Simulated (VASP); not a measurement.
A run of VASP 6.6.1 is set up as follows.

Contents of INCAR:

```
  ALGO = Normal
  EDIFF = 1E-6
  ENCUT = 500
  GGA = PE
  GGA_COMPAT = F
  ISIF = 2
  ISMEAR = 0
  LASPH = T
  LCHARG = T
  LELF = T
  LREAL = F
  LVHAR = T
  LWAVE = F
  NBANDS = 16
  NELM = 120
  PREC = Accurate
  SIGMA = 0.1
```

Contents of KPOINTS:

```
k-points
0
Gamma
  2 2 2
```

POSCAR

```
CaBr
1.0
    3.9170223818      0.0000000000      0.0000000000
   -1.9585111909      3.3922408898      0.0000000000
    0.0000000000      0.0000000000      4.3410340000
Ca Br
1 1
Direct
   -0.0109502039      0.1294159177     -0.0225469646
    0.3554755178      0.7231197131      0.4848286561
```

Potentials or basis: VASP PAW PBE potentials, release 64 (Ca_sv, Br).

Run with:

```console
$ cat potpaw_PBE.64/Ca_sv/POTCAR potpaw_PBE.64/Br/POTCAR > POTCAR
$ mpirun -np 1 vasp_std > vasp.out
```

Question: What does it give for the largest force?

Answer: 0.252 eV/Å.

Question: Estimate the pressure.

Answer: 1.9 GPa.

Stress tensor (GPa, compression positive):
```
 2.03  0.55  0.12
 0.55  3.00 -0.18
 0.12 -0.18  0.61
```

Caveat: the k points lie up to 0.93 Å⁻¹ apart, too coarse for converged energies and pressures of a metal; an odd number of electrons without spin polarisation forces a metal; a magnetic or distorted state may lie lower.

Time and hardware: the PBE single point behind this (2 atoms in its input) took 4.5 s of wall time on one MPI rank of AMD EPYC 9R45 (Zen 5). The host was shared, so the time is rough.
